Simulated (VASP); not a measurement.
Input of a VASP 6.6.1 run:

INCAR

```
ALGO = Normal
EDIFF = 1E-6
ENCUT = 520
GGA = PE
ISIF = 2
ISMEAR = 0
LASPH = T
LCHARG = F
LREAL = F
LWAVE = F
NBANDS = 36
NELM = 100
PREC = Accurate
SIGMA = 0.15
```

File KPOINTS:

```
k-points
0
Gamma
  10 10 10
```

Contents of POSCAR:

```
CoSi
1.0
    4.4308490675      0.0000000000      0.0000000000
    0.0000000000      4.4308490675      0.0000000000
    0.0000000000      0.0000000000      4.4308490675
Co Si
4 4
Direct
    0.1528370562      0.1528370562      0.1528370562
    0.3471629438      0.8471629438      0.6528370562
    0.6528370562      0.3471629438      0.8471629438
    0.8471629438      0.6528370562      0.3471629438
    0.8438205509      0.8438205509      0.8438205509
    0.6561794491      0.1561794491      0.3438205509
    0.3438205509      0.6561794491      0.1561794491
    0.1561794491      0.3438205509      0.6561794491
```

Potentials or basis: VASP PAW PBE potentials, release 64 (Co, Si).

Launch:

```sh
$ cat potpaw_PBE.64/Co/POTCAR potpaw_PBE.64/Si/POTCAR > POTCAR
$ mpirun -np 1 vasp_std > vasp.out
```

**Question.** What does it give for the pressure?

**Answer.** -0.6 GPa.

**Question.** What does it give for the largest force?

**Answer.** 0.485 eV/Å.

**Question.** What does it give for the band gap on the k mesh?

**Answer.** Zero (bands 26 and 27 overlap by 0.22 eV).

Forces in eV/Å, atoms in the order of the input:
```
Co  -0.280 -0.280 -0.280
Co   0.280  0.280 -0.280
Co  -0.280  0.280  0.280
Co   0.280 -0.280  0.280
Si  -0.029 -0.029 -0.029
Si   0.029  0.029 -0.029
Si  -0.029  0.029  0.029
Si   0.029 -0.029  0.029
```

Caveat: the cell differs from its parent crystal (atoms displaced along a vibrational mode); the run has no spin polarisation. Spin polarisation is off, so any magnetic state and its effect on volume and gap are missing.

The PBE single point behind this (8 atoms in its input) took 3 min (wall time) on one MPI rank of Intel Xeon Platinum 8124M (Skylake/Cascade Lake). The host was shared with other jobs.
